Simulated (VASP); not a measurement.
# Ru (Cmcm) in VASP: a series of runs

Ru is run at these levels: PBEsol; tasks: single point.

All numbers are computed with VASP 6.6.1; they aren't measurements. Logs are shortened: lines on timing, memory, paths and dates and some standing lists are left out, and cuts for length are marked.

### 1 The cell of the first run

Symmetry: Cmcm, No. 63, orthorhombic system. The conventional cell has a = 2.797 Å, b = 4.845 Å, c = 4.252 Å, α = 90.00°, β = 90.00°, γ = 90.00°. Within 3.4 Å of Ru (site symmetry m2m) lie 12 Ru at 2.60 to 2.86 Å.

### 2 Single point, PBEsol (atoms displaced along a vibrational mode, the cell strained)

INCAR

```
SYSTEM = Ru
  ALGO = Fast
  EDIFF = 1E-6
  ENCUT = 520
  GGA = PS
  ISIF = 2
  ISMEAR = 0
  LASPH = .True.
  LCHARG = .False.
  LREAL = .False.
  LWAVE = .False.
  NBANDS = 21
  NELM = 60
  PREC = Accurate
  SIGMA = 0.15
```

KPOINTS

```
k-points
0
Gamma
  18 18 10
  0 0 0
```

POSCAR

```
Ru
1.0
    2.7972721434      0.0000000000      0.0000000000
   -1.3986360717      2.4225087375      0.0000000000
    0.0000000000      0.0000000000      4.2523798378
Ru
2
Direct
    0.3032818421      0.6065636843      0.2500000000
    0.6967181579      0.3934363157      0.7500000000
```

Potentials or basis: VASP PAW PBE potentials, release 64 (Ru_pv).

Run with:

```console
cat potpaw_PBE.64/Ru_pv/POTCAR > POTCAR
mpirun -np 1 vasp_std > vasp.out
```

OUTCAR:

```text
SYSTEM = Ru
   EDIFF = 1E-6
   ENCUT = 520
   GGA = PS
   ISIF = 2
   ISMEAR = 0
   LASPH = .True.
   LREAL = .False.
   NELM = 60
   PREC = Accurate

 ion  position               nearest neighbor table
   1  0.303  0.607  0.250-   2 2.60   2 2.60   2 2.60   2 2.60   2 2.86   2 2.86
   2  0.697  0.393  0.750-   1 2.60   1 2.60   1 2.60   1 2.60   1 2.86   1 2.86

  LATTYP: Found a hexagonal cell.
 ALAT       =     2.7972721434
 C/A-ratio  =     1.5201881046

  Lattice vectors:

 A1 = (   2.7972721434,   0.0000000000,   0.0000000000)
 A2 = (  -1.3986360717,   2.4225087375,   0.0000000000)
 A3 = (   0.0000000000,   0.0000000000,   4.2523798378)

Analysis of symmetry for initial positions (statically):
=====================================================================
 Subroutine PRICEL returns:
 Original cell was already a primitive cell.

 Routine SETGRP: Setting up the symmetry group for a
 hexagonal supercell.

 Subroutine GETGRP returns: Found  8 space group operations
 (whereof  4 operations were pure point group operations)
 out of a pool of 24 trial point group operations.

The static configuration has the point symmetry C_2h.
 The point group associated with its full space group is D_2h.

Analysis of symmetry for dynamics (positions and initial velocities):
=====================================================================
 Subroutine PRICEL returns:
 Original cell was already a primitive cell.

 Routine SETGRP: Setting up the symmetry group for a
 hexagonal supercell.

 Subroutine GETGRP returns: Found  8 space group operations
 (whereof  4 operations were pure point group operations)
 out of a pool of 24 trial point group operations.

The dynamic configuration has the point symmetry C_2h.
 The point group associated with its full space group is D_2h.

 Subroutine INISYM returns: Found  8 space group operations
 (whereof  4 operations are pure point group operations),
 and found     1 'primitive' translations

----------------------------------------------------------------------------------------

                                     Primitive cell

  volume of cell :      28.8159

  direct lattice vectors                    reciprocal lattice vectors
     2.797272143  0.000000000  0.000000000     0.357491137  0.206397604  0.000000000
    -1.398636072  2.422508737  0.000000000     0.000000000  0.412795209  0.000000000
     0.000000000  0.000000000  4.252379838     0.000000000  0.000000000  0.235162436

  length of vectors
     2.797272143  2.797272143  4.252379838     0.412795209  0.412795209  0.235162436

  position of ions in fractional coordinates (direct lattice)
     0.303281842  0.606563684  0.250000000
     0.696718158  0.393436316  0.750000000

  ion indices of the primitive-cell ions
   primitive index   ion index
                 1           1
                 2           2

----------------------------------------------------------------------------------------

 KPOINTS: k-points

Automatic generation of k-mesh.
 Grid dimensions read from file:
 generate k-points for:   18   18   10

 Generating k-lattice:

  Cartesian coordinates                     Fractional coordinates (reciprocal lattice)
     0.019860619  0.011466534  0.000000000     0.055555556 -0.000000000  0.000000000
     0.000000000  0.022933067  0.000000000     0.000000000  0.055555556  0.000000000
     0.000000000  0.000000000  0.023516244     0.000000000  0.000000000  0.100000000

  Length of vectors
     0.022933067  0.022933067  0.023516244

  Shift w.r.t. Gamma in fractional coordinates (k-lattice)
     0.000000000  0.000000000  0.000000000

 Subroutine IBZKPT returns following result:
 ===========================================

 Found    546 irreducible k-points:

 Following reciprocal coordinates:
            Coordinates               Weight
  0.000000  0.000000  0.000000      1.000000
  0.055556  0.000000  0.000000      4.000000
  0.000000  0.055556  0.000000      2.000000
  0.111111  0.000000  0.000000      4.000000
  0.000000  0.111111  0.000000      2.000000
  0.166667  0.000000  0.000000      4.000000
[... 16 lines left out ...]
 -0.055556  0.166667  0.000000      4.000000
 -0.166667  0.111111  0.000000      4.000000
 [... further k-points ...]
   k-points           NKPTS =    546   k-points in BZ     NKDIM =    546   number of bands    NBANDS=     21
   number of dos      NEDOS =    301   number of ions     NIONS =      2
   total plane-waves  NPLWV =  18432
   dimension x,y,z NGX =    24 NGY =   24 NGZ =   32
   dimension x,y,z NGXF=    48 NGYF=   48 NGZF=   64
   ions per type =               2
   NGX,Y,Z   is equivalent  to a cutoff of  14.26, 14.26, 12.51 a.u.
   NGXF,Y,Z  is equivalent  to a cutoff of  28.53, 28.53, 25.02 a.u.
 SYSTEM =  Ru
   PREC   = accura    normal or accurate (medium, high low for compatibility)
   ISTART =      0    job   : 0-new  1-cont  2-samecut
   ICHARG =      2    charge: 1-file 2-atom 10-const
   ISPIN  =      1    spin polarized calculation?
   LNONCOLLINEAR =      F non collinear calculations
   LSORBIT =      F    spin-orbit coupling
   LASPH  =      T    aspherical Exc in radial PAW
   ENCUT  =  520.0 eV  38.22 Ry    6.18 a.u.   5.20  5.20  7.91*2*pi/ulx,y,z
   NELM   =     60;   NELMIN=  2; NELMDL= -5     # of ELM steps
   EDIFF  = 0.1E-05   stopping-criterion for ELM
   LREAL  =      F    real-space projection
   EDIFFG = 0.1E-04   stopping-criterion for IOM
   NSW    =      0    number of steps for IOM
   IBRION =     -1    ionic relax: 0-MD 1-quasi-New 2-CG
   NFREE  =      0    steps in history (QN), initial steepest desc. (CG)
   ISIF   =      2    stress and relaxation
   ISYM   =      2    0-nonsym 1-usesym 2-fastsym
   POTIM  = 0.5000    time-step for ionic-motion
   TEBEG  =    0.0;   TEEND  =   0.0 temperature during run
   PSTRESS=    0.0 pullay stress
   NELECT =      28.0000    total number of electrons
   NUPDOWN=      -1.0000    fix difference up-down
   EMIN   =  10.00;   EMAX   =-10.00  energy-range for DOS
   EFERMI =   0.00;   METHOD = LEGACY
   ISMEAR =     0;   SIGMA  =   0.15  broadening in eV -4-tet -1-fermi 0-gaus
   EFERMI_NEDOS =   21; number of points for ismear=-14 and -15
   IALGO  =     68    algorithm
   IMIX   =      4    mixing-type and parameters
     AMIX     =   0.40;   BMIX     =  1.00
     AMIX_MAG =   1.60;   BMIX_MAG =  1.00
  volume/ion in A,a.u.               =      14.41        97.23
  Fermi-wavevector in a.u.,A,eV,Ry     =   1.621499  3.064190 35.773260  2.629260
  Thomas-Fermi vector in A             =   2.715265
   LORBIT       =      0    0 simple, 1 ext, 2 COOP (PROOUT), +10 PAW based schemes
   GGA     = PS    functional components
   LHFCALC =     F    Hartree Fock is set to
   AEXX    =    0.0000 exact exchange contribution
   IVDW    =     0    specifies the selected vdW correction
   LEPSILON=     F    determine dielectric tensor
   LRPA    =     F    only Hartree local field effects (RPA)
 non-spin polarized calculation
 RMM-DIIS sequential band-by-band and
 Gauss-broadening in eV      SIGMA  =   0.15
  energy-cutoff  :      520.00
  volume of cell :       28.82
 maximum number of plane-waves:       793
 NGX is ok and might be reduce to    24

 number of electron      27.9999999 magnetization

 Free energy of the ion-electron system (eV)
  ---------------------------------------------------
  ext. energy  EPLUGINS =         0.00000000
  ---------------------------------------------------
  free energy    TOTEN  =       -19.87409492 eV

  energy without entropy =      -19.85110014  energy(sigma->0) =      -19.86259753

 E-fermi :  11.7246     XC(G=0): -13.9040

 val. band max:       11.7246262458   @ k =   0.4444   0.1111   0.4000
 cond. band min:      11.7248200946   @ k =  -0.3333   0.2222   0.2000
 fundamental gap:      0.0001938489
 Fermi energy:        11.7246494553

 k-point     1 :       0.0000    0.0000    0.0000
  band No.  band energies     occupation
      1     -31.8178      2.00000
      2     -31.0780      2.00000
      3     -30.8879      2.00000
      4     -30.8536      2.00000
      5     -30.7849      2.00000
      6     -30.7168      2.00000
[... 13 lines left out ...]
     20      22.0784      0.00000
     21      26.0863      0.00000

 k-point     2 :       0.0556    0.0000    0.0000
  band No.  band energies     occupation
      1     -31.8078      2.00000
      2     -31.0901      2.00000
      3     -30.8988      2.00000
      4     -30.8588      2.00000
      5     -30.7977      2.00000
      6     -30.7231      2.00000
[... 13 lines left out ...]
     20      22.0621      0.00000
     21      22.1073      0.00000

 k-point     3 :       0.0000    0.0556    0.0000
  band No.  band energies     occupation
      1     -31.8116      2.00000
      2     -31.0827      2.00000
      3     -30.9099      2.00000
      4     -30.8645      2.00000
      5     -30.7879      2.00000
      6     -30.7189      2.00000
[... 13 lines left out ...]
     20      22.0613      0.00000
     21      22.1074      0.00000

 k-point     4 :       0.1111    0.0000    0.0000
  band No.  band energies     occupation
      1     -31.7782      2.00000
      2     -31.1259      2.00000
      3     -30.9267      2.00000
      4     -30.8882      2.00000
      5     -30.8223      2.00000
      6     -30.7421      2.00000
[... 13 lines left out ...]
     20      22.0612      0.00000
     21      22.0989      0.00000

 k-point     5 :       0.0000    0.1111    0.0000
  band No.  band energies     occupation
      1     -31.7936      2.00000
      2     -31.0962      2.00000
      3     -30.9692      2.00000
      4     -30.8995      2.00000
      5     -30.7967      2.00000
      6     -30.7250      2.00000
[... 13 lines left out ...]
     20      22.0612      0.00000
     21      22.0987      0.00000

 k-point     6 :       0.1667    0.0000    0.0000
  band No.  band energies     occupation
      1     -31.7306      2.00000
      2     -31.1827      2.00000
      3     -30.9682      2.00000
      4     -30.9523      2.00000
      5     -30.8391      2.00000
      6     -30.7735      2.00000
[... 13 lines left out ...]
     20      22.0611      0.00000
     21      22.0896      0.00000

 k-point     7 :       0.0000    0.1667    0.0000
  band No.  band energies     occupation
      1     -31.7655      2.00000
      2     -31.1168      2.00000
      3     -31.0556      2.00000
      4     -30.9565      2.00000
      5     -30.8101      2.00000
      6     -30.7349      2.00000
[... 13 lines left out ...]
     20      22.0611      0.00000
     21      22.0880      0.00000
[... 291 lines left out ...]
      1     -31.7956      2.00000
      2     -31.1004      2.00000
      3     -30.9380      2.00000
      4     -30.8848      2.00000
      5     -30.8008      2.00000
      6     -30.7273      2.00000
[... 13 lines left out ...]
     20      22.0612      0.00000
     21      22.1015      0.00000

 k-point    21 :      -0.1111    0.0556    0.0000
  band No.  band energies     occupation
      1     -31.7843      2.00000
      2     -31.1193      2.00000
      3     -30.9148      2.00000
      4     -30.8592      2.00000
      5     -30.8317      2.00000
      6     -30.7399      2.00000
[... 13 lines left out ...]
     20      22.0612      0.00000
     21      22.1011      0.00000

 k-point    22 :       0.1111    0.0556    0.0000
  band No.  band energies     occupation
      1     -31.7607      2.00000
      2     -31.1443      2.00000
      3     -30.9770      2.00000
      4     -30.9274      2.00000
      5     -30.8234      2.00000
      6     -30.7485      2.00000
[... 13 lines left out ...]
     20      22.0617      0.00000
     21      22.0930      0.00000

 k-point    23 :      -0.0556    0.1667    0.0000
  band No.  band energies     occupation
      1     -31.7724      2.00000
      2     -31.1196      2.00000
      3     -31.0112      2.00000
      4     -30.9292      2.00000
      5     -30.8110      2.00000
      6     -30.7355      2.00000
[... 13 lines left out ...]
     20      22.0611      0.00000
     21      22.0923      0.00000

 k-point    24 :      -0.1667    0.1111    0.0000
  band No.  band energies     occupation
      1     -31.7421      2.00000
      2     -31.1669      2.00000
      3     -30.9607      2.00000
      4     -30.8923      2.00000
      5     -30.8539      2.00000
      6     -30.7690      2.00000
[... 13 lines left out ...]
     20      22.0612      0.00000
     21      22.0924      0.00000

 [... further k-points ...]

------------------------ aborting loop because EDIFF is reached ----------------------------------------

  FORCE on cell =-STRESS in cart. coord.  units (eV):
  Direction    XX          YY          ZZ          XY          YZ          ZX
  --------------------------------------------------------------------------------------
  -------------------------------------------------------------------------------------
  Total       -3.7169587     -5.0677372     -1.0818877      0.0000000      0.0000000      0.0000000
  in kB     -206.6646484   -281.7685671    -60.1534629      0.0000000      0.0000000      0.0000000
  external PRESSURE =    -182.8622261 kB  Pullay stress =       0.0000000 kB

 VOLUME and BASIS-vectors are now :
 -----------------------------------------------------------------------------
  energy-cutoff  :      520.00
  volume of cell :       28.82
      direct lattice vectors                 reciprocal lattice vectors
     2.797272143  0.000000000  0.000000000     0.357491137  0.206397604  0.000000000
    -1.398636072  2.422508737  0.000000000     0.000000000  0.412795209  0.000000000
     0.000000000  0.000000000  4.252379838     0.000000000  0.000000000  0.235162436

 POSITION                                       TOTAL-FORCE (eV/Angst)
 -----------------------------------------------------------------------------------
     -0.00000      1.46941      1.06309        -0.000000      1.972244      0.000000
      1.39864      0.95310      3.18928         0.000000     -1.972244      0.000000
 -----------------------------------------------------------------------------------
    total drift:                               -0.000000      0.000000     -0.000000

  FREE ENERGIE OF THE ION-ELECTRON SYSTEM (eV)
  ---------------------------------------------------
  free  energy   TOTEN  =       -19.8740949185 eV

  energy  without entropy=      -19.8511001435  energy(sigma->0) =      -19.86259753
```

Wall time 93 s (1 thread of Intel Xeon 6975P-C (Granite Rapids), shared host); peak memory 0.35 GiB.

Results:

* Free energy: -19.8741 eV
* Pressure: -18.3 GPa
* Largest force: 1.972 eV/Å
* Band gap on the k mesh: zero (bands 14 and 15 overlap by 2.49 eV)

Forces on the atoms (eV/Å):
```
Ru   0.000  1.972  0.000
Ru   0.000 -1.972  0.000
```

Stress tensor (GPa, compression positive):
```
-20.67   0.00   0.00
  0.00 -28.18   0.00
  0.00   0.00  -6.02
```

Caveat: the cell differs from its parent crystal (atoms displaced along a vibrational mode, the cell strained); the stress differs along the axes, from -28 to -6 GPa; the PAW data sets were made with another functional, which shifts forces and pressure a little.

### 3 Single point, PBEsol (atoms displaced along a vibrational mode, the cell strained)

INCAR

```
SYSTEM = Ru
  ALGO = Fast
  EDIFF = 1E-6
  ENCUT = 520
  GGA = PS
  ISIF = 2
  ISMEAR = 0
  LASPH = .TRUE.
  LCHARG = .TRUE.
  LELF = .TRUE.
  LREAL = .FALSE.
  LVHAR = .TRUE.
  LWAVE = .FALSE.
  NBANDS = 21
  NELM = 100
  PREC = Accurate
  SIGMA = 0.15
```

KPOINTS

```
k-points
0
G
  18 18 10
  0 0 0
```

POSCAR

```
Ru
1.0
    2.7972721434      0.0000000000      0.0000000000
   -1.3986360717      2.4225087375      0.0000000000
    0.0000000000      0.0000000000      4.2523798378
Ru
2
Direct
    0.3633848245      0.7267696491      0.2500000000
    0.6366151755      0.2732303509      0.7500000000
```

Potentials or basis: VASP PAW PBE potentials, release 64 (Ru_pv).

Run with:

```console
cat potpaw_PBE.64/Ru_pv/POTCAR > POTCAR
mpirun -np 1 vasp_std > vasp.out
```

It took 94 s on 1 thread of Intel Xeon 6975P-C (Granite Rapids), shared host; peak memory 0.36 GiB.

The run converged. Its results:

```yaml
Free_energy: -19.9164 eV
Pressure: -17.7 GPa
Largest_force: 1.558 eV/Å
Band_gap_on_the_k_mesh: zero (bands 14 and 15 overlap by 2.47 eV)
```

Forces on the atoms (eV/Å):
```
Ru   0.000 -1.558  0.000
Ru   0.000  1.558  0.000
```

Stress tensor (GPa, compression positive):
```
-26.47   0.00   0.00
  0.00 -20.75   0.00
  0.00   0.00  -5.86
```

Levels at points of the mesh, in eV from the Fermi level:
| k point | band 12 | band 13 | band 14 | band 15 | band 16 | band 17 |
| --- | --- | --- | --- | --- | --- | --- |
| (0.00, 0.00, 0.00) | -2.22 | -2.05 | -1.12 | -0.66 | 0.00 | 1.58 |
| (0.50, 0.00, 0.00) | -1.54 | -1.20 | 1.21 | 1.29 | 1.46 | 3.19 |
| (0.00, 0.50, 0.00) | -2.56 | -1.39 | 0.82 | 1.68 | 1.69 | 4.44 |
| (0.00, 0.00, 0.50) | -2.72 | -2.28 | -2.28 | 0.18 | 0.18 | 0.71 |
| (0.50, 0.00, 0.50) | -1.12 | 0.19 | 0.19 | 1.34 | 1.34 | 3.60 |
| (0.00, 0.50, 0.50) | -1.07 | 1.24 | 1.24 | 1.31 | 1.31 | 2.17 |

Caveat: the cell differs from its parent crystal (atoms displaced along a vibrational mode, the cell strained); the stress differs along the axes, from -26 to -6 GPa; the PAW data sets were made with another functional, which shifts forces and pressure a little.

(Continued in part 2 of 2.)
